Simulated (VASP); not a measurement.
**TePb: single point with PBE**

Crystal: TePb.

```
Te Pb
1.0
     0.00000    3.17732    3.17732
     3.17732    0.00000    3.17732
     3.17732    3.17732    0.00000
Te Pb
1 1
Direct
  0.50000 0.50000 0.50000
  0.00000 0.00000 0.00000
```

- Program: VASP 6.6.1
- Task: single point
- Functional: PBE
- Potentials or basis: VASP PAW PBE potentials, release 64 (Te, Pb_d)
- Cutoff: 500 eV
- k mesh: 6 × 6 × 6
- Occupations: gaussian, width 0.1 eV
- Spin: no spin polarisation
- Dipole correction: no
- Further INCAR settings: ALGO = Normal; EDIFF = 1e-06; NBANDS = 17

```yaml
Pressure: 4.8 GPa
Band_gap_on_the_k_mesh: 0.62 eV
```

Levels at points of the mesh, in eV from the valence-band top:
```
           k point  band 7  band 8  band 9  band 10  band 11  band 12  band 13  band 14
(0.00, 0.00, 0.00)   -5.48   -1.56   -1.56    -1.56     4.11     4.11     4.11     5.66
(0.50, 0.00, 0.00)   -8.89   -1.07   -1.07     0.00     0.62     1.12     1.12     8.43
(0.50, 0.50, 0.00)   -7.39   -4.93   -3.12    -3.12     3.05     5.64     5.64     6.99
```

Wall time 29 s on 1 thread of Intel Xeon 8481C, with other jobs on the host, peak memory 0.2 GiB.

Caveat: the cell stands under pressure; spin-orbit coupling is left out, which moves the levels of the heavy elements. A k mesh can miss the band edges.
